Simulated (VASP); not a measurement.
# SiH8C20F2 in VASP: single point with PBEsol

Aim: the single point of SiH8C20F2 with PBEsol.

Program: VASP 6.6.1. These are calculated values, not measurements. Logs are shortened: lines on timing, memory, paths and dates and some standing lists are left out, and cuts for length are marked.

## (1) The cell of the first run

The cell holds a slab with vacuum, 31 atoms: a = 5.049 Å, b = 5.049 Å, c = 16.165 Å, α = 90.00°, β = 90.00°, γ = 90.00°.

## (2) Single point, PBEsol

Contents of INCAR:

```
PREC = Accurate
ENCUT = 520
EDIFF = 1E-6
ISMEAR = -1
SIGMA = 0.02
LREAL = Auto
LASPH = T
NELM = 120
ALGO = Normal
ISIF = 2
LWAVE = F
LCHARG = T
GGA = PS
LELF = T
LVHAR = T
NBANDS = 74
GGA_COMPAT = F
NELMDL = -8
```

Contents of KPOINTS:

```
Automatic mesh
0
Gamma
  2 2 1
```

Contents of POSCAR:

```
SiH8C20F2
1.0
    5.0487420000      0.0000000000      0.0000000000
    0.0000000000      5.0487420000      0.0000000000
    0.0000000000      0.0000000000     16.1647000000
H C Si F
8 20 1 2
Direct
    0.4277869616      0.0000000000      0.0618631957
    0.0722132365      0.0000000000      0.0618631957
    0.9277869616      0.0000000000      0.0618631957
    0.5722132365      0.0000000000      0.0618631957
    0.4277869616      0.5000000000      0.0618631957
    0.0722132365      0.5000000000      0.0618631957
    0.9277869616      0.5000000000      0.0618631957
    0.5722132365      0.5000000000      0.0618631957
    0.2500000990      0.0000000000      0.1011277661
    0.7500000990      0.0000000000      0.1011277661
    0.2500000990      0.5000000000      0.1011277661
    0.7500000990      0.5000000000      0.1011277661
    0.2500000990      0.2500000990      0.1563406682
    0.7500000990      0.2500000990      0.1563406682
    0.2500000990      0.7500000990      0.1563406682
    0.7500000990      0.7500000990      0.1563406682
   -0.0063096906      0.2499929685      0.2069921496
    0.5062805744      0.2499979203      0.2070333504
    0.0012345650      0.7499947512      0.2156895581
    0.4988094064      0.7499977222      0.2157599584
   -0.0029868827      0.0168176548      0.2679702067
    0.5030352115      0.0167209970      0.2680673938
   -0.0029922305      0.4831621422      0.2679698974
    0.5030342212      0.4832692976      0.2680653523
    0.2499890072      0.1131881962      0.3091065099
    0.7498285712      0.0582034099      0.3222318385
    0.2499886110      0.3867888278      0.3091087988
    0.7498281750      0.4417847060      0.3222327046
    0.7600481466      0.7499913840      0.3965702426
    1.0302629843      1.7499781134      0.4466525825
    0.5313911862      0.7499961377      0.4636221520
```

Potentials or basis: VASP PAW PBE potentials, release 64 (H, C, Si, F).

Launch:

```
> cat potpaw_PBE.64/H/POTCAR potpaw_PBE.64/C/POTCAR potpaw_PBE.64/Si/POTCAR potpaw_PBE.64/F/POTCAR > POTCAR
> mpirun -np 1 vasp_std > vasp.out
```

OUTCAR:

```text
PREC = Accurate
   ENCUT = 520
   EDIFF = 1E-6
   ISMEAR = -1
   LREAL = Auto
   LASPH = T
   NELM = 120
   ISIF = 2
   GGA = PS
   NELMDL = -8

 ion  position               nearest neighbor table
   1  0.428  0.000  0.062-   4 0.73   9 1.10
   2  0.072  0.000  0.062-   3 0.73   9 1.10
   3  0.928  0.000  0.062-   2 0.73  10 1.10
   4  0.572  0.000  0.062-   1 0.73  10 1.10
   5  0.428  0.500  0.062-   8 0.73  11 1.10
   6  0.072  0.500  0.062-   7 0.73  11 1.10
   7  0.928  0.500  0.062-   6 0.73  12 1.10
   8  0.572  0.500  0.062-   5 0.73  12 1.10
   9  0.250  0.000  0.101-   2 1.10   1 1.10  15 1.55  13 1.55
  10  0.750  0.000  0.101-   4 1.10   3 1.10  16 1.55  14 1.55
  11  0.250  0.500  0.101-   6 1.10   5 1.10  13 1.55  15 1.55
  12  0.750  0.500  0.101-   8 1.10   7 1.10  14 1.55  16 1.55
  13  0.250  0.250  0.156-  17 1.53  18 1.53  11 1.55   9 1.55
  14  0.750  0.250  0.156-  17 1.48  18 1.48  12 1.55  10 1.55
[... 8 lines left out ...]
  23  0.997  0.483  0.268-  27 1.52  17 1.54  28 1.54  19 1.59
  24  0.503  0.483  0.268-  27 1.52  18 1.54  28 1.54  20 1.59
  25  0.250  0.113  0.309-  27 1.38  22 1.52  21 1.52
  26  0.750  0.058  0.322-  22 1.54  21 1.54  28 1.94  29 1.97
  27  0.250  0.387  0.309-  25 1.38  24 1.52  23 1.52
  28  0.750  0.442  0.322-  24 1.54  23 1.54  26 1.94  29 1.97
  29  0.760  0.750  0.397-  31 1.58  30 1.59  28 1.97  26 1.97
  30  0.030  0.750  0.447-  29 1.59
  31  0.531  0.750  0.464-  29 1.58

  LATTYP: Found a simple tetragonal cell.
 ALAT       =     5.0487420000
 C/A-ratio  =     3.2017282721

  Lattice vectors:

 A1 = (   5.0487420000,   0.0000000000,   0.0000000000)
 A2 = (   0.0000000000,   5.0487420000,   0.0000000000)
 A3 = (   0.0000000000,   0.0000000000,  16.1647000000)

Analysis of symmetry for initial positions (statically):
=====================================================================
 Subroutine PRICEL returns:
 Original cell was already a primitive cell.

 Routine SETGRP: Setting up the symmetry group for a
 simple tetragonal supercell.

 Subroutine GETGRP returns: Found  1 space group operations
 (whereof  1 operations were pure point group operations)
 out of a pool of 16 trial point group operations.

The static configuration has the point symmetry C_1 .

Analysis of symmetry for dynamics (positions and initial velocities):
=====================================================================
 Subroutine PRICEL returns:
 Original cell was already a primitive cell.

 Routine SETGRP: Setting up the symmetry group for a
 simple tetragonal supercell.

 Subroutine GETGRP returns: Found  1 space group operations
 (whereof  1 operations were pure point group operations)
 out of a pool of 16 trial point group operations.

The dynamic configuration has the point symmetry C_1 .

 Subroutine INISYM returns: Found  1 space group operations
 (whereof  1 operations are pure point group operations),
 and found     1 'primitive' translations

----------------------------------------------------------------------------------------

                                     Primitive cell

  volume of cell :     412.0349

  direct lattice vectors                    reciprocal lattice vectors
     5.048742000  0.000000000  0.000000000     0.198069143  0.000000000  0.000000000
     0.000000000  5.048742000  0.000000000     0.000000000  0.198069143  0.000000000
     0.000000000  0.000000000 16.164700000     0.000000000  0.000000000  0.061863196

  length of vectors
     5.048742000  5.048742000 16.164700000     0.198069143  0.198069143  0.061863196

  position of ions in fractional coordinates (direct lattice)
     0.427786962  0.000000000  0.061863196
     0.072213236  0.000000000  0.061863196
     0.927786962  0.000000000  0.061863196
     0.572213236  0.000000000  0.061863196
     0.427786962  0.500000000  0.061863196
     0.072213236  0.500000000  0.061863196
[... 23 lines left out ...]
     0.030262984  0.749978113  0.446652583
     0.531391186  0.749996138  0.463622152

  ion indices of the primitive-cell ions
   primitive index   ion index
                 1           1
                 2           2
                 3           3
                 4           4
                 5           5
                 6           6
[... 23 lines left out ...]
                30          30
                31          31

----------------------------------------------------------------------------------------

 KPOINTS: Automatic mesh

Automatic generation of k-mesh.
 Grid dimensions read from file:
 generate k-points for:    2    2    1

 Generating k-lattice:

  Cartesian coordinates                     Fractional coordinates (reciprocal lattice)
     0.099034571  0.000000000  0.000000000     0.500000000  0.000000000  0.000000000
     0.000000000  0.099034571  0.000000000     0.000000000  0.500000000  0.000000000
     0.000000000  0.000000000  0.061863196     0.000000000  0.000000000  1.000000000

  Length of vectors
     0.099034571  0.099034571  0.061863196

  Shift w.r.t. Gamma in fractional coordinates (k-lattice)
     0.000000000  0.000000000  0.000000000

 Subroutine IBZKPT returns following result:
 ===========================================

 Found      4 irreducible k-points:

 Following reciprocal coordinates:
            Coordinates               Weight
  0.000000  0.000000  0.000000      1.000000
  0.500000  0.000000  0.000000      1.000000
  0.000000  0.500000  0.000000      1.000000
  0.500000  0.500000  0.000000      1.000000
   k-points           NKPTS =      4   k-points in BZ     NKDIM =      4   number of bands    NBANDS=     74
   number of dos      NEDOS =    301   number of ions     NIONS =     31
   total plane-waves  NPLWV = 192000
   dimension x,y,z NGX =    40 NGY =   40 NGZ =  120
   dimension x,y,z NGXF=    80 NGYF=   80 NGZF=  240
   ions per type =               8  20   1   2
   NGX,Y,Z   is equivalent  to a cutoff of  13.17, 13.17, 12.34 a.u.
   NGXF,Y,Z  is equivalent  to a cutoff of  26.34, 26.34, 24.68 a.u.
 SYSTEM =  unknown system
   PREC   = accura    normal or accurate (medium, high low for compatibility)
   ISTART =      0    job   : 0-new  1-cont  2-samecut
   ICHARG =      2    charge: 1-file 2-atom 10-const
   ISPIN  =      1    spin polarized calculation?
   LNONCOLLINEAR =      F non collinear calculations
   LSORBIT =      F    spin-orbit coupling
   LASPH  =      T    aspherical Exc in radial PAW
   ENCUT  =  520.0 eV  38.22 Ry    6.18 a.u.   9.39  9.39 30.06*2*pi/ulx,y,z
   NELM   =    120;   NELMIN=  2; NELMDL= -8     # of ELM steps
   EDIFF  = 0.1E-05   stopping-criterion for ELM
   LREAL  =      T    real-space projection
   EDIFFG = 0.1E-04   stopping-criterion for IOM
   NSW    =      0    number of steps for IOM
   IBRION =     -1    ionic relax: 0-MD 1-quasi-New 2-CG
   NFREE  =      0    steps in history (QN), initial steepest desc. (CG)
   ISIF   =      2    stress and relaxation
   ISYM   =      2    0-nonsym 1-usesym 2-fastsym
   POTIM  = 0.5000    time-step for ionic-motion
   TEBEG  =    0.0;   TEEND  =   0.0 temperature during run
   PSTRESS=    0.0 pullay stress
   NELECT =     106.0000    total number of electrons
   NUPDOWN=      -1.0000    fix difference up-down
   EMIN   =  10.00;   EMAX   =-10.00  energy-range for DOS
   EFERMI =   0.00;   METHOD = LEGACY
   ISMEAR =    -1;   SIGMA  =   0.02  broadening in eV -4-tet -1-fermi 0-gaus
   EFERMI_NEDOS =   21; number of points for ismear=-14 and -15
   IALGO  =     38    algorithm
   IMIX   =      4    mixing-type and parameters
     AMIX     =   0.40;   BMIX     =  1.00
     AMIX_MAG =   1.60;   BMIX_MAG =  1.00
  volume/ion in A,a.u.               =      13.29        89.70
  Fermi-wavevector in a.u.,A,eV,Ry     =   1.041195  1.967573 14.749902  1.084087
  Thomas-Fermi vector in A             =   2.175805
   LORBIT       =      0    0 simple, 1 ext, 2 COOP (PROOUT), +10 PAW based schemes
   GGA     = PS    functional components
   LHFCALC =     F    Hartree Fock is set to
   AEXX    =    0.0000 exact exchange contribution
   IVDW    =     0    specifies the selected vdW correction
   LEPSILON=     F    determine dielectric tensor
   LRPA    =     F    only Hartree local field effects (RPA)
 non-spin polarized calculation
  energy-cutoff  :      520.00
  volume of cell :      412.03
 maximum number of plane-waves:     11113
 NGX is ok and might be reduce to    40

 number of electron     105.9999999 magnetization

 Free energy of the ion-electron system (eV)
  ---------------------------------------------------
  ext. energy  EPLUGINS =         0.00000000
  ---------------------------------------------------
  free energy    TOTEN  =      -217.75244176 eV

  energy without entropy =     -217.75244176  energy(sigma->0) =     -217.75244176

 E-fermi :   1.3907     XC(G=0):  -5.9927

 val. band max:        0.8934120915   @ k =   0.0000   0.5000   0.0000
 cond. band min:       2.0694905829   @ k =   0.0000   0.5000   0.0000
 fundamental gap:      1.1760784914
 Fermi energy:         1.3907350955

 k-point     1 :       0.0000    0.0000    0.0000
  band No.  band energies     occupation
      1     -24.6803      2.00000
      2     -24.0310      2.00000
      3     -20.3560      2.00000
      4     -18.0522      2.00000
      5     -16.1393      2.00000
      6     -15.8437      2.00000
[... 57 lines left out ...]
     64       5.8126      0.00000
     65       6.1975      0.00000

 k-point     2 :       0.5000    0.0000    0.0000
  band No.  band energies     occupation
      1     -24.5605      2.00000
      2     -24.1682      2.00000
      3     -19.3323      2.00000
      4     -19.1074      2.00000
      5     -17.0599      2.00000
      6     -16.7405      2.00000
[... 57 lines left out ...]
     64       6.6671      0.00000
     65       6.8316      0.00000

 k-point     3 :       0.0000    0.5000    0.0000
  band No.  band energies     occupation
      1     -24.6793      2.00000
      2     -24.0309      2.00000
      3     -19.7572      2.00000
      4     -18.5443      2.00000
      5     -17.2931      2.00000
      6     -16.1232      2.00000
[... 57 lines left out ...]
     64       6.8424      0.00000
     65       7.1292      0.00000

 k-point     4 :       0.5000    0.5000    0.0000
  band No.  band energies     occupation
      1     -24.5598      2.00000
      2     -24.1678      2.00000
      3     -18.8409      2.00000
      4     -18.4100      2.00000
      5     -17.4501      2.00000
      6     -17.3724      2.00000
[... 57 lines left out ...]
     64       6.7624      0.00000
     65       7.0317      0.00000
 [bands above 65 left out]

------------------------ aborting loop because EDIFF is reached ----------------------------------------

  FORCE on cell =-STRESS in cart. coord.  units (eV):
  Direction    XX          YY          ZZ          XY          YZ          ZX
  --------------------------------------------------------------------------------------
  -------------------------------------------------------------------------------------
  Total       75.0633397    -18.2665489     -4.4689057     -0.0003161      0.0039680     -0.0322887
  in kB      291.8800825    -71.0285718    -17.3771188     -0.0012293      0.0154294     -0.1255530
  external PRESSURE =      67.8247973 kB  Pullay stress =       0.0000000 kB

 VOLUME and BASIS-vectors are now :
 -----------------------------------------------------------------------------
  energy-cutoff  :      520.00
  volume of cell :      412.03
      direct lattice vectors                 reciprocal lattice vectors
     5.048742000  0.000000000  0.000000000     0.198069143  0.000000000  0.000000000
     0.000000000  5.048742000  0.000000000     0.000000000  0.198069143  0.000000000
     0.000000000  0.000000000 16.164700000     0.000000000  0.000000000  0.061863196

 POSITION                                       TOTAL-FORCE (eV/Angst)
 -----------------------------------------------------------------------------------
      2.15979      0.00000      1.00000        -8.937399     -0.039269      0.035054
      0.36459      0.00000      1.00000         8.937523     -0.039480      0.034569
      4.68416      0.00000      1.00000        -8.958487     -0.068727      0.026699
      2.88896      0.00000      1.00000         8.957999     -0.069019      0.026713
      2.15979      2.52437      1.00000        -8.937406      0.039222      0.035056
      0.36459      2.52437      1.00000         8.937522      0.039472      0.034575
[... 23 lines left out ...]
      0.15279      3.78645      7.22001         0.221918     -0.000002      0.129380
      2.68286      3.78654      7.49431        -0.193075     -0.000018      0.177666
 -----------------------------------------------------------------------------------
    total drift:                                0.001874     -0.000054      0.015906

  FREE ENERGIE OF THE ION-ELECTRON SYSTEM (eV)
  ---------------------------------------------------
  free  energy   TOTEN  =      -217.7524417632 eV

  energy  without entropy=     -217.7524417632  energy(sigma->0) =     -217.75244176
```

Run time: 5.9 min. Hardware: 1 thread of Intel Xeon 8481C, shared host; peak memory 0.47 GiB.

What came out:

- Free energy: -217.7524 eV
- Largest force: 8.959 eV/Å
- Band gap on the k mesh: 1.18 eV

Forces in eV/Å, atoms in the order of the input:
```
H   -8.937 -0.039  0.035
H    8.938 -0.039  0.035
H   -8.958 -0.069  0.027
H    8.958 -0.069  0.027
H   -8.937  0.039  0.035
H    8.938  0.039  0.035
H   -8.958  0.069  0.027
H    8.958  0.069  0.027
C    0.001 -0.027  1.290
C   -0.001 -0.178  1.147
C    0.001  0.027  1.290
C   -0.001  0.178  1.147
C    0.006  0.000 -2.554
C   -0.009  0.000 -3.839
C    0.010  0.000  0.507
C   -0.005  0.000  0.589
C    0.013  0.001 -0.005
C   -0.014  0.000 -0.002
C   -0.002  0.000  0.003
C    0.001  0.000  0.004
C   -0.001 -0.042 -0.001
C    0.002 -0.042 -0.001
C    0.000  0.042 -0.001
C    0.001  0.041  0.001
C    0.000 -0.068  0.041
C    0.002  0.009  0.036
C   -0.001  0.069  0.039
C    0.002 -0.009  0.035
Si  -0.033  0.000 -0.277
F    0.222  0.000  0.129
F   -0.193  0.000  0.178
```

Levels at points of the mesh, in eV from the valence-band top:
```
           k point  band 51  band 52  band 53  band 54  band 55  band 56
(0.00, 0.00, 0.00)    -1.24    -0.47    -0.05     1.47     2.56     3.79
(0.50, 0.00, 0.00)    -1.95    -1.95    -1.14     1.68     3.72     3.75
(0.00, 0.50, 0.00)    -0.92    -0.21     0.00     1.18     1.46     3.41
(0.50, 0.50, 0.00)    -3.01    -1.96    -0.93     1.54     1.61     4.12
```

Caveat: the k points lie up to 0.62 Å⁻¹ apart; there is no dipole correction, which matters where the two faces differ; the PAW data sets were made with another functional, which shifts forces and pressure a little.
